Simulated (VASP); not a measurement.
# Si3Ge (P-4m2) in VASP: single point with PBEsol

Aim: the single point of Si3Ge with PBEsol.

Everything below comes from runs of VASP 6.6.1. Logs are shortened: lines on timing, memory, paths and dates and some standing lists are left out, and cuts for length are marked.

## Step 1: The cell of the first run

The structure is tetragonal, space group P-4m2 (No. 115). The conventional cell has a = 3.842 Å, b = 3.842 Å, c = 5.519 Å, α = 90.00°, β = 90.00°, γ = 90.00°. Within 3.1 Å of Si (site symmetry 2mm) lie 2 Si at 2.35 Å and 2 Ge at 2.38 Å. Within 3.1 Å of Si (site symmetry -4m2) lie 4 Si at 2.35 Å. Within 3.1 Å of Ge (site symmetry -4m2) lie 4 Si at 2.38 Å.

## Step 2: Single point, PBEsol

File INCAR:

```
PREC = Accurate
ENCUT = 410
EDIFF = 1E-6
ISMEAR = -1
SIGMA = 0.05
LREAL = F
LASPH = T
NELM = 120
ALGO = Normal
ISIF = 2
LWAVE = F
LCHARG = F
GGA = PS
NBANDS = 21
GGA_COMPAT = F
```

File KPOINTS:

```
Automatic mesh
0
Gamma
  6 6 4
```

File POSCAR:

```
Si3Ge
1.0
    2.7163950000      2.7163950000      0.0000000000
   -2.7163950000      2.7163950000      0.0000000000
    0.0000000000      0.0000000000      5.5187298811
Si Ge
3 1
Direct
    0.0000000000      0.0000000000      0.9978790000
    0.5000000000      0.0000000000      0.2428070000
    0.5000000000      0.5000000000      0.4877380000
    0.0000000000      0.5000000000      0.7428090000
```

Potentials or basis: VASP PAW PBE potentials, release 64 (Si, Ge_d).

Launch:

```console
> cat potpaw_PBE.64/Si/POTCAR potpaw_PBE.64/Ge_d/POTCAR > POTCAR
> mpirun -np 1 vasp_std > vasp.out
```

OUTCAR:

```text
PREC = Accurate
   ENCUT = 410
   EDIFF = 1E-6
   ISMEAR = -1
   LREAL = F
   LASPH = T
   NELM = 120
   ISIF = 2
   GGA = PS

 ion  position               nearest neighbor table
   1  0.000  0.000  0.998-   2 2.35   2 2.35   4 2.38   4 2.38
   2  0.500  0.000  0.243-   1 2.35   1 2.35   3 2.35   3 2.35
   3  0.500  0.500  0.488-   2 2.35   2 2.35   4 2.38   4 2.38
   4  0.000  0.500  0.743-   1 2.38   1 2.38   3 2.38   3 2.38

  LATTYP: Found a simple tetragonal cell.
 ALAT       =     3.8415626498
 C/A-ratio  =     1.4365846361

  Lattice vectors:

 A1 = (   2.7163950000,   2.7163950000,   0.0000000000)
 A2 = (  -2.7163950000,   2.7163950000,   0.0000000000)
 A3 = (   0.0000000000,   0.0000000000,   5.5187298811)

Analysis of symmetry for initial positions (statically):
=====================================================================
 Subroutine PRICEL returns:
 Original cell was already a primitive cell.

 Routine SETGRP: Setting up the symmetry group for a
 simple tetragonal supercell.

 Subroutine GETGRP returns: Found  8 space group operations
 (whereof  4 operations were pure point group operations)
 out of a pool of 16 trial point group operations.

The static configuration has the point symmetry C_2v.
 The point group associated with its full space group is D_2d.

Analysis of symmetry for dynamics (positions and initial velocities):
=====================================================================
 Subroutine PRICEL returns:
 Original cell was already a primitive cell.

 Routine SETGRP: Setting up the symmetry group for a
 simple tetragonal supercell.

 Subroutine GETGRP returns: Found  8 space group operations
 (whereof  4 operations were pure point group operations)
 out of a pool of 16 trial point group operations.

The dynamic configuration has the point symmetry C_2v.
 The point group associated with its full space group is D_2d.

 Subroutine INISYM returns: Found  8 space group operations
 (whereof  4 operations are pure point group operations),
 and found     1 'primitive' translations

----------------------------------------------------------------------------------------

                                     Primitive cell

  volume of cell :      81.4432

  direct lattice vectors                    reciprocal lattice vectors
     2.716395000  2.716395000  0.000000000     0.184067487  0.184067487  0.000000000
    -2.716395000  2.716395000  0.000000000    -0.184067487  0.184067487  0.000000000
     0.000000000  0.000000000  5.518729881     0.000000000  0.000000000  0.181201114

  length of vectors
     3.841562650  3.841562650  5.518729881     0.260310736  0.260310736  0.181201114

  position of ions in fractional coordinates (direct lattice)
     0.000000000  0.000000000  0.997879000
     0.500000000  0.000000000  0.242807000
     0.500000000  0.500000000  0.487738000
     0.000000000  0.500000000  0.742809000

  ion indices of the primitive-cell ions
   primitive index   ion index
                 1           1
                 2           2
                 3           3
                 4           4

----------------------------------------------------------------------------------------

 KPOINTS: Automatic mesh

Automatic generation of k-mesh.
 Grid dimensions read from file:
 generate k-points for:    6    6    4

 Generating k-lattice:

  Cartesian coordinates                     Fractional coordinates (reciprocal lattice)
     0.030677914  0.030677914  0.000000000     0.166666667  0.000000000  0.000000000
    -0.030677914  0.030677914  0.000000000     0.000000000  0.166666667  0.000000000
     0.000000000  0.000000000  0.045300278     0.000000000  0.000000000  0.250000000

  Length of vectors
     0.043385123  0.043385123  0.045300278

  Shift w.r.t. Gamma in fractional coordinates (k-lattice)
     0.000000000  0.000000000  0.000000000

 Subroutine IBZKPT returns following result:
 ===========================================

 Found     30 irreducible k-points:

 Following reciprocal coordinates:
            Coordinates               Weight
  0.000000  0.000000  0.000000      1.000000
  0.166667  0.000000  0.000000      4.000000
  0.333333  0.000000  0.000000      4.000000
  0.500000  0.000000  0.000000      2.000000
  0.166667  0.166667  0.000000      4.000000
  0.333333  0.166667  0.000000      8.000000
[... 16 lines left out ...]
  0.333333  0.000000  0.500000      4.000000
  0.500000  0.000000  0.500000      2.000000
 [... further k-points ...]
   k-points           NKPTS =     30   k-points in BZ     NKDIM =     30   number of bands    NBANDS=     21
   number of dos      NEDOS =    301   number of ions     NIONS =      4
   total plane-waves  NPLWV =  28224
   dimension x,y,z NGX =    28 NGY =   28 NGZ =   36
   dimension x,y,z NGXF=    56 NGYF=   56 NGZF=   72
   ions per type =               3   1
   NGX,Y,Z   is equivalent  to a cutoff of  12.12, 12.12, 10.84 a.u.
   NGXF,Y,Z  is equivalent  to a cutoff of  24.23, 24.23, 21.69 a.u.
 SYSTEM =  unknown system
   PREC   = accura    normal or accurate (medium, high low for compatibility)
   ISTART =      0    job   : 0-new  1-cont  2-samecut
   ICHARG =      2    charge: 1-file 2-atom 10-const
   ISPIN  =      1    spin polarized calculation?
   LNONCOLLINEAR =      F non collinear calculations
   LSORBIT =      F    spin-orbit coupling
   LASPH  =      T    aspherical Exc in radial PAW
   ENCUT  =  410.0 eV  30.13 Ry    5.49 a.u.   6.34  6.34  9.11*2*pi/ulx,y,z
   NELM   =    120;   NELMIN=  2; NELMDL= -5     # of ELM steps
   EDIFF  = 0.1E-05   stopping-criterion for ELM
   LREAL  =      F    real-space projection
   EDIFFG = 0.1E-04   stopping-criterion for IOM
   NSW    =      0    number of steps for IOM
   IBRION =     -1    ionic relax: 0-MD 1-quasi-New 2-CG
   NFREE  =      0    steps in history (QN), initial steepest desc. (CG)
   ISIF   =      2    stress and relaxation
   ISYM   =      2    0-nonsym 1-usesym 2-fastsym
   POTIM  = 0.5000    time-step for ionic-motion
   TEBEG  =    0.0;   TEEND  =   0.0 temperature during run
   PSTRESS=    0.0 pullay stress
   NELECT =      26.0000    total number of electrons
   NUPDOWN=      -1.0000    fix difference up-down
   EMIN   =  10.00;   EMAX   =-10.00  energy-range for DOS
   EFERMI =   0.00;   METHOD = LEGACY
   ISMEAR =    -1;   SIGMA  =   0.05  broadening in eV -4-tet -1-fermi 0-gaus
   EFERMI_NEDOS =   21; number of points for ismear=-14 and -15
   IALGO  =     38    algorithm
   IMIX   =      4    mixing-type and parameters
     AMIX     =   0.40;   BMIX     =  1.00
     AMIX_MAG =   1.60;   BMIX_MAG =  1.00
  volume/ion in A,a.u.               =      20.36       137.40
  Fermi-wavevector in a.u.,A,eV,Ry     =   1.118873  2.114364 17.032830  1.251878
  Thomas-Fermi vector in A             =   2.255508
   LORBIT       =      0    0 simple, 1 ext, 2 COOP (PROOUT), +10 PAW based schemes
   GGA     = PS    functional components
   LHFCALC =     F    Hartree Fock is set to
   AEXX    =    0.0000 exact exchange contribution
   IVDW    =     0    specifies the selected vdW correction
   LEPSILON=     F    determine dielectric tensor
   LRPA    =     F    only Hartree local field effects (RPA)
 non-spin polarized calculation
  energy-cutoff  :      410.00
  volume of cell :       81.44
 maximum number of plane-waves:      1554
 NGX is ok and might be reduce to    28
   NGX = 13   NGY = 13   NGZ = 19

 number of electron      26.0000007 magnetization

 Free energy of the ion-electron system (eV)
  ---------------------------------------------------
  ext. energy  EPLUGINS =         0.00000000
  ---------------------------------------------------
  free energy    TOTEN  =       -22.11447031 eV

  energy without entropy =      -22.11324048  energy(sigma->0) =      -22.11385540

 E-fermi :   5.8304     XC(G=0):  -9.7775

 val. band max:        5.7374149980   @ k =   0.0000   0.0000   0.0000
 cond. band min:       5.8662574467   @ k =   0.5000   0.5000   0.0000
 fundamental gap:      0.1288424487
 Fermi energy:         5.8303690467

 k-point     1 :       0.0000    0.0000    0.0000
  band No.  band energies     occupation
      1     -18.5048      2.00000
      2     -18.4945      2.00000
      3     -18.4945      2.00000
      4     -18.4721      2.00000
      5     -18.4664      2.00000
      6      -6.6376      2.00000
[... 13 lines left out ...]
     20      13.0558      0.00000
     21      13.6528      0.00000

 k-point     2 :       0.1667    0.0000    0.0000
  band No.  band energies     occupation
      1     -18.5028      2.00000
      2     -18.4956      2.00000
      3     -18.4944      2.00000
      4     -18.4714      2.00000
      5     -18.4673      2.00000
      6      -6.3954      2.00000
[... 13 lines left out ...]
     20      12.7424      0.00000
     21      13.4972      0.00000

 k-point     3 :       0.3333    0.0000    0.0000
  band No.  band energies     occupation
      1     -18.4995      2.00000
      2     -18.4971      2.00000
      3     -18.4944      2.00000
      4     -18.4694      2.00000
      5     -18.4687      2.00000
      6      -5.6918      2.00000
[... 13 lines left out ...]
     20      11.7499      0.00000
     21      12.5051      0.00000
[... 457 lines left out ...]
 k-point    23 :       0.3333    0.0000    0.5000
  band No.  band energies     occupation
      1     -18.4995      2.00000
      2     -18.4971      2.00000
      3     -18.4944      2.00000
      4     -18.4694      2.00000
      5     -18.4686      2.00000
      6      -4.9711      2.00000
[... 13 lines left out ...]
     20      12.4462      0.00000
     21      13.0229      0.00000

 k-point    24 :       0.5000    0.0000    0.5000
  band No.  band energies     occupation
      1     -18.4994      2.00000
      2     -18.4964      2.00000
      3     -18.4944      2.00000
      4     -18.4693      2.00000
      5     -18.4683      2.00000
      6      -4.5492      2.00000
[... 13 lines left out ...]
     20      12.9624      0.00000
     21      13.1784      0.00000

 [... further k-points ...]

------------------------ aborting loop because EDIFF is reached ----------------------------------------

  FORCE on cell =-STRESS in cart. coord.  units (eV):
  Direction    XX          YY          ZZ          XY          YZ          ZX
  --------------------------------------------------------------------------------------
  -------------------------------------------------------------------------------------
  Total        0.8625236      0.8625236     -0.0224346      0.0000000      0.0000000      0.0000000
  in kB       16.9678405     16.9678405     -0.4413400      0.0000000      0.0000000      0.0000000
  external PRESSURE =      11.1647803 kB  Pullay stress =       0.0000000 kB

 VOLUME and BASIS-vectors are now :
 -----------------------------------------------------------------------------
  energy-cutoff  :      410.00
  volume of cell :       81.44
      direct lattice vectors                 reciprocal lattice vectors
     2.716395000  2.716395000  0.000000000     0.184067487  0.184067487  0.000000000
    -2.716395000  2.716395000  0.000000000    -0.184067487  0.184067487  0.000000000
     0.000000000  0.000000000  5.518729881     0.000000000  0.000000000  0.181201114

 POSITION                                       TOTAL-FORCE (eV/Angst)
 -----------------------------------------------------------------------------------
      0.00000      0.00000      5.50702         0.000000     -0.000000      0.000043
      1.35820      1.35820      1.33999         0.000000     -0.000000      0.000000
      0.00000      2.71639      2.69169         0.000000     -0.000000     -0.000043
     -1.35820      1.35820      4.09936        -0.000000      0.000000     -0.000000
 -----------------------------------------------------------------------------------
    total drift:                               -0.000000      0.000000      0.000012

  FREE ENERGIE OF THE ION-ELECTRON SYSTEM (eV)
  ---------------------------------------------------
  free  energy   TOTEN  =       -22.1144703143 eV

  energy  without entropy=      -22.1132404793  energy(sigma->0) =      -22.11385540
```

Run time: 39 s. Hardware: 1 thread of Intel Xeon 8481C, shared host; peak memory 0.18 GiB.

Results:

```
Free energy            : -22.1145 eV
Pressure               : 1.1 GPa
Band gap on the k mesh : 0.13 eV (least direct gap 0.54 eV)
```

Stress tensor (GPa, compression positive):
```
 1.70  0.00  0.00
 0.00  1.70  0.00
 0.00  0.00 -0.04
```

Caveat: the PAW data sets were made with another functional, which shifts forces and pressure a little. A k mesh can miss the band edges.
